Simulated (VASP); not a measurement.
# KH4 (Pm-3m) in VASP: single point with PBE

Aim: the single point of KH4 with PBE.

Program: VASP 6.6.1. These are calculated values, not measurements. Logs are shortened: lines on timing, memory, paths and dates and some standing lists are left out, and cuts for length are marked.

## Step 1: The cell of the first run

Symmetry: Pm-3m, No. 221, cubic system. Conventional cell: a = 4.636 Å, b = 4.636 Å, c = 4.636 Å, α = 90.00°, β = 90.00°, γ = 90.00°. Within 3.1 Å of K (site symmetry m-3m) lie 6 H at 2.32 Å. H (site symmetry 4/mmm) has 2 K at 2.32 Å within 3.1 Å. Within 4.3 Å of H (site symmetry m-3m) lie 12 H at 3.28 Å and 8 K at 4.01 Å.

## Step 2: Single point, PBE

The input, INCAR:

```
  PREC = Accurate
  ENCUT = 500
  EDIFF = 1E-6
  ISMEAR = 0
  SIGMA = 0.1
  LREAL = F
  LASPH = T
  NELM = 120
  ALGO = Normal
  ISIF = 2
  LWAVE = F
  LCHARG = F
  GGA = PE
  NBANDS = 14
  GGA_COMPAT = F
```

The input, KPOINTS:

```
Automatic mesh
0
Gamma
  8 8 8
```

The input, POSCAR:

```
KH4
1.0
    4.6360841831      0.0000000000      0.0000000000
    0.0000000000      4.6360841831      0.0000000000
    0.0000000000      0.0000000000      4.6360841831
K H
1 4
Direct
    0.0000000000      0.0000000000      0.0000000000
    0.5000000000      0.0000000000      0.0000000000
    0.0000000000      0.5000000000      0.0000000000
    0.0000000000      0.0000000000      0.5000000000
    0.5000000000      0.5000000000      0.5000000000
```

Potentials or basis: VASP PAW PBE potentials, release 64 (K_sv, H).

On the command line:

```sh
$ cat potpaw_PBE.64/K_sv/POTCAR potpaw_PBE.64/H/POTCAR > POTCAR
$ mpirun -np 1 vasp_std > vasp.out
```

OUTCAR:

```text
PREC = Accurate
   ENCUT = 500
   EDIFF = 1E-6
   ISMEAR = 0
   LREAL = F
   LASPH = T
   NELM = 120
   ISIF = 2
   GGA = PE

 ion  position               nearest neighbor table
   1  0.000  0.000  0.000-   2 2.32   3 2.32   4 2.32   4 2.32   3 2.32   2 2.32
   2  0.500  0.000  0.000-   1 2.32   1 2.32
   3  0.000  0.500  0.000-   1 2.32   1 2.32
   4  0.000  0.000  0.500-   1 2.32   1 2.32
   5  0.500  0.500  0.500-

  LATTYP: Found a simple cubic cell.
 ALAT       =     4.6360841831

  Lattice vectors:

 A1 = (   4.6360841831,   0.0000000000,   0.0000000000)
 A2 = (   0.0000000000,   4.6360841831,   0.0000000000)
 A3 = (   0.0000000000,   0.0000000000,   4.6360841831)

Analysis of symmetry for initial positions (statically):
=====================================================================
 Subroutine PRICEL returns:
 Original cell was already a primitive cell.

 Routine SETGRP: Setting up the symmetry group for a
 simple cubic supercell.

 Subroutine GETGRP returns: Found 48 space group operations
 (whereof 48 operations were pure point group operations)
 out of a pool of 48 trial point group operations.

The static configuration has the point symmetry O_h .

Analysis of symmetry for dynamics (positions and initial velocities):
=====================================================================
 Subroutine PRICEL returns:
 Original cell was already a primitive cell.

 Routine SETGRP: Setting up the symmetry group for a
 simple cubic supercell.

 Subroutine GETGRP returns: Found 48 space group operations
 (whereof 48 operations were pure point group operations)
 out of a pool of 48 trial point group operations.

The dynamic configuration has the point symmetry O_h .

 Subroutine INISYM returns: Found 48 space group operations
 (whereof 48 operations are pure point group operations),
 and found     1 'primitive' translations

----------------------------------------------------------------------------------------

                                     Primitive cell

  volume of cell :      99.6446

  direct lattice vectors                    reciprocal lattice vectors
     4.636084183  0.000000000  0.000000000     0.215699276  0.000000000  0.000000000
     0.000000000  4.636084183  0.000000000     0.000000000  0.215699276  0.000000000
     0.000000000  0.000000000  4.636084183     0.000000000  0.000000000  0.215699276

  length of vectors
     4.636084183  4.636084183  4.636084183     0.215699276  0.215699276  0.215699276

  position of ions in fractional coordinates (direct lattice)
     0.000000000  0.000000000  0.000000000
     0.500000000  0.000000000  0.000000000
     0.000000000  0.500000000  0.000000000
     0.000000000  0.000000000  0.500000000
     0.500000000  0.500000000  0.500000000

  ion indices of the primitive-cell ions
   primitive index   ion index
                 1           1
                 2           2
                 3           3
                 4           4
                 5           5

----------------------------------------------------------------------------------------

 KPOINTS: Automatic mesh

Automatic generation of k-mesh.
 Grid dimensions read from file:
 generate k-points for:    8    8    8

 Generating k-lattice:

  Cartesian coordinates                     Fractional coordinates (reciprocal lattice)
     0.026962409  0.000000000  0.000000000     0.125000000  0.000000000  0.000000000
     0.000000000  0.026962409  0.000000000     0.000000000  0.125000000  0.000000000
     0.000000000  0.000000000  0.026962409     0.000000000  0.000000000  0.125000000

  Length of vectors
     0.026962409  0.026962409  0.026962409

  Shift w.r.t. Gamma in fractional coordinates (k-lattice)
     0.000000000  0.000000000  0.000000000

 Subroutine IBZKPT returns following result:
 ===========================================

 Found     35 irreducible k-points:

 Following reciprocal coordinates:
            Coordinates               Weight
  0.000000  0.000000  0.000000      1.000000
  0.125000  0.000000  0.000000      6.000000
  0.250000  0.000000  0.000000      6.000000
  0.375000  0.000000  0.000000      6.000000
  0.500000  0.000000  0.000000      3.000000
  0.125000  0.125000  0.000000     12.000000
[... 16 lines left out ...]
  0.375000  0.375000  0.125000     24.000000
  0.500000  0.375000  0.125000     24.000000
 [... further k-points ...]
   k-points           NKPTS =     35   k-points in BZ     NKDIM =     35   number of bands    NBANDS=     14
   number of dos      NEDOS =    301   number of ions     NIONS =      5
   total plane-waves  NPLWV =  46656
   dimension x,y,z NGX =    36 NGY =   36 NGZ =   36
   dimension x,y,z NGXF=    72 NGYF=   72 NGZF=   72
   ions per type =               1   4
   NGX,Y,Z   is equivalent  to a cutoff of  12.91, 12.91, 12.91 a.u.
   NGXF,Y,Z  is equivalent  to a cutoff of  25.82, 25.82, 25.82 a.u.
 SYSTEM =  unknown system
   PREC   = accura    normal or accurate (medium, high low for compatibility)
   ISTART =      0    job   : 0-new  1-cont  2-samecut
   ICHARG =      2    charge: 1-file 2-atom 10-const
   ISPIN  =      1    spin polarized calculation?
   LNONCOLLINEAR =      F non collinear calculations
   LSORBIT =      F    spin-orbit coupling
   LASPH  =      T    aspherical Exc in radial PAW
   ENCUT  =  500.0 eV  36.75 Ry    6.06 a.u.   8.45  8.45  8.45*2*pi/ulx,y,z
   NELM   =    120;   NELMIN=  2; NELMDL= -5     # of ELM steps
   EDIFF  = 0.1E-05   stopping-criterion for ELM
   LREAL  =      F    real-space projection
   EDIFFG = 0.1E-04   stopping-criterion for IOM
   NSW    =      0    number of steps for IOM
   IBRION =     -1    ionic relax: 0-MD 1-quasi-New 2-CG
   NFREE  =      0    steps in history (QN), initial steepest desc. (CG)
   ISIF   =      2    stress and relaxation
   ISYM   =      2    0-nonsym 1-usesym 2-fastsym
   POTIM  = 0.5000    time-step for ionic-motion
   TEBEG  =    0.0;   TEEND  =   0.0 temperature during run
   PSTRESS=    0.0 pullay stress
   NELECT =      13.0000    total number of electrons
   NUPDOWN=      -1.0000    fix difference up-down
   EMIN   =  10.00;   EMAX   =-10.00  energy-range for DOS
   EFERMI =   0.00;   METHOD = LEGACY
   ISMEAR =     0;   SIGMA  =   0.10  broadening in eV -4-tet -1-fermi 0-gaus
   EFERMI_NEDOS =   21; number of points for ismear=-14 and -15
   IALGO  =     38    algorithm
   IMIX   =      4    mixing-type and parameters
     AMIX     =   0.40;   BMIX     =  1.00
     AMIX_MAG =   1.60;   BMIX_MAG =  1.00
  volume/ion in A,a.u.               =      19.93       134.49
  Fermi-wavevector in a.u.,A,eV,Ry     =   0.830306  1.569050  9.379957  0.689407
  Thomas-Fermi vector in A             =   1.943000
   LORBIT       =      0    0 simple, 1 ext, 2 COOP (PROOUT), +10 PAW based schemes
   GGA     = PE    functional components
   LHFCALC =     F    Hartree Fock is set to
   AEXX    =    0.0000 exact exchange contribution
   IVDW    =     0    specifies the selected vdW correction
   LEPSILON=     F    determine dielectric tensor
   LRPA    =     F    only Hartree local field effects (RPA)
 non-spin polarized calculation
 Gauss-broadening in eV      SIGMA  =   0.10
  energy-cutoff  :      500.00
  volume of cell :       99.64
 maximum number of plane-waves:      2560
 NGX is ok and might be reduce to    36

 number of electron      13.0000006 magnetization

 Free energy of the ion-electron system (eV)
  ---------------------------------------------------
  ext. energy  EPLUGINS =         0.00000000
  ---------------------------------------------------
  free energy    TOTEN  =        -6.26849328 eV

  energy without entropy =       -6.23428702  energy(sigma->0) =       -6.25139015

 E-fermi :  -3.9118     XC(G=0):  -6.1220

 val. band max:       -3.9158963451   @ k =   0.5000   0.5000   0.5000
 cond. band min:      -3.8761721869   @ k =   0.3750   0.2500   0.2500
 fundamental gap:      0.0397241582
 Fermi energy:        -3.9118098696

 k-point     1 :       0.0000    0.0000    0.0000
  band No.  band energies     occupation
      1     -31.8992      2.00000
      2     -15.4236      2.00000
      3     -15.4236      2.00000
      4     -15.4236      2.00000
      5      -6.2875      2.00000
      6      -4.1310      1.99807
      7      -4.1310      1.99807
      8      -3.1750      0.00000
      9       4.2641      0.00000
     10       4.2641      0.00000
     11       4.2641      0.00000
     12       5.8257      0.00000
     13       5.8257      0.00000
     14       5.8257      0.00000

 k-point     2 :       0.1250    0.0000    0.0000
  band No.  band energies     occupation
      1     -31.8987      2.00000
      2     -15.4426      2.00000
      3     -15.4229      2.00000
      4     -15.4229      2.00000
      5      -6.1916      2.00000
      6      -4.1196      1.99670
      7      -4.1162      1.99616
      8      -3.2201      0.00000
      9       4.1973      0.00000
     10       4.1973      0.00000
     11       4.2541      0.00000
     12       5.8480      0.00000
     13       5.8624      0.00000
     14       5.8624      0.00000
[... 343 lines left out ...]
      1     -31.8930      2.00000
      2     -15.5262      2.00000
      3     -15.5254      2.00000
      4     -15.4346      2.00000
      5      -4.7889      2.00000
      6      -4.2048      1.99997
      7      -3.8457      0.35015
      8      -3.5680      0.00000
      9       2.6260      0.00000
     10       3.2109      0.00000
     11       3.4974      0.00000
     12       5.1424      0.00000
     13       5.3850      0.00000
     14       5.4583      0.00000

 k-point    24 :       0.5000    0.3750    0.1250
  band No.  band energies     occupation
      1     -31.8925      2.00000
      2     -15.5436      2.00000
      3     -15.5249      2.00000
      4     -15.4339      2.00000
      5      -4.5444      2.00000
      6      -4.3079      2.00000
      7      -3.8382      0.29764
      8      -3.5854      0.00000
      9       2.5433      0.00000
     10       3.2154      0.00000
     11       3.2749      0.00000
     12       4.9244      0.00000
     13       5.3819      0.00000
     14       5.4525      0.00000

 [... further k-points ...]

------------------------ aborting loop because EDIFF is reached ----------------------------------------

  FORCE on cell =-STRESS in cart. coord.  units (eV):
  Direction    XX          YY          ZZ          XY          YZ          ZX
  --------------------------------------------------------------------------------------
  -------------------------------------------------------------------------------------
  Total       -0.0127815     -0.0127815     -0.0127815      0.0000000      0.0000000     -0.0000000
  in kB       -0.2055129     -0.2055129     -0.2055129      0.0000000      0.0000000     -0.0000000
  external PRESSURE =      -0.2055129 kB  Pullay stress =       0.0000000 kB

 VOLUME and BASIS-vectors are now :
 -----------------------------------------------------------------------------
  energy-cutoff  :      500.00
  volume of cell :       99.64
      direct lattice vectors                 reciprocal lattice vectors
     4.636084183  0.000000000  0.000000000     0.215699276  0.000000000  0.000000000
     0.000000000  4.636084183  0.000000000     0.000000000  0.215699276  0.000000000
     0.000000000  0.000000000  4.636084183     0.000000000  0.000000000  0.215699276

 POSITION                                       TOTAL-FORCE (eV/Angst)
 -----------------------------------------------------------------------------------
      0.00000      0.00000      0.00000         0.000000      0.000000      0.000000
      2.31804      0.00000      0.00000         0.000000      0.000000      0.000000
      0.00000      2.31804      0.00000         0.000000      0.000000      0.000000
      0.00000      0.00000      2.31804         0.000000      0.000000      0.000000
      2.31804      2.31804      2.31804         0.000000      0.000000      0.000000
 -----------------------------------------------------------------------------------
    total drift:                                0.000000      0.000000     -0.000000

  FREE ENERGIE OF THE ION-ELECTRON SYSTEM (eV)
  ---------------------------------------------------
  free  energy   TOTEN  =        -6.2684932798 eV

  energy  without entropy=       -6.2342870153  energy(sigma->0) =       -6.25139015
```

Run time: 40 s. Hardware: 1 thread of Intel Xeon 8481C, shared host; peak memory 0.22 GiB.

Results:

```yaml
Free_energy: -6.2685 eV
Pressure: 0.0 GPa
Band_gap_on_the_k_mesh: zero (an odd number of electrons rules out a gap without spin polarisation)
```

Caveat: an odd number of electrons without spin polarisation forces a metal; a magnetic or distorted state may lie lower.

The gap in the log of VASP goes by the Fermi energy; the results here count the filled bands.